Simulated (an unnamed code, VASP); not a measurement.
Two plane-wave programs on TiH5

```xyz
6
Lattice="2.7847 0.0000 0.0000 -1.3923 2.4116 0.0000 0.0000 0.0000 7.5536" Properties=species:S:1:pos:R:3 pbc="T T T"
Ti    0.0000    0.0000    0.0000
H     1.3923    0.8039    1.1450
H     0.0000    0.0000    3.3793
H     1.3923    0.8039    3.7768
H     0.0000    0.0000    4.1743
H     1.3923    0.8039    6.4086
```

Change from the starting cell: species swapped into the Li5Mg type (P-6m2, No. 187).

Alike in both runs: functional PBE; k mesh 18 × 18 × 6; occupations gaussian, width 0.1 eV; no spin polarisation.

The unnamed code relaxed the structure, and its values are those at the end. VASP's run is a single point on that final structure, the one shown.

|  | VASP | unnamed code |
| --- | --- | --- |
| version | VASP 6.6.1 | unnamed code |
| potentials or method | VASP PAW PBE potentials, release 64 (Ti_sv, H) | scalar-relativistic, plane waves, PAW |
| plane-wave cutoff (eV) | 520 | 420 |
| valence electrons in the cell | 17 | 17 |

The unnamed code gave:

| Item | Value |
| --- | --- |
| gap on the k mesh at the Fermi level (eV) | none |
| pressure (GPa) | 0.0 |
| rms of the force components (eV/Å) | 0.001 |

Question: Which values does VASP return?

Answer: gap on the k mesh at the Fermi level (eV): none; pressure (GPa): -0.2; rms of the force components (eV/Å): 0.003.

A gap of «none» marks a metal or a gap that the smearing closes. With one functional, cell and mesh, what is left measures potentials, basis and numerics.

Run times:

|  | unnamed code | VASP |
| --- | --- | --- |
| wall time | 57 s | not given |
| run on | 1 thread | 1 core |
| processor | Intel Xeon Platinum 8488C (Sapphire Rapids) | Intel Xeon Platinum 8488C (Sapphire Rapids) |
| launch command | `dft run input.yaml --threads 1 --pin off --max-ram 2560MiB --backend cpu --events-out ev --progress --plain --runs-dir out` | `mpirun -np 1 vasp_std > vasp.out` |

Each time is that of a single run on a shared host, so it is rough. The unnamed code's time covers its whole relaxation, of 6 steps. The unnamed code was a development build. These times show the scale of the cost.
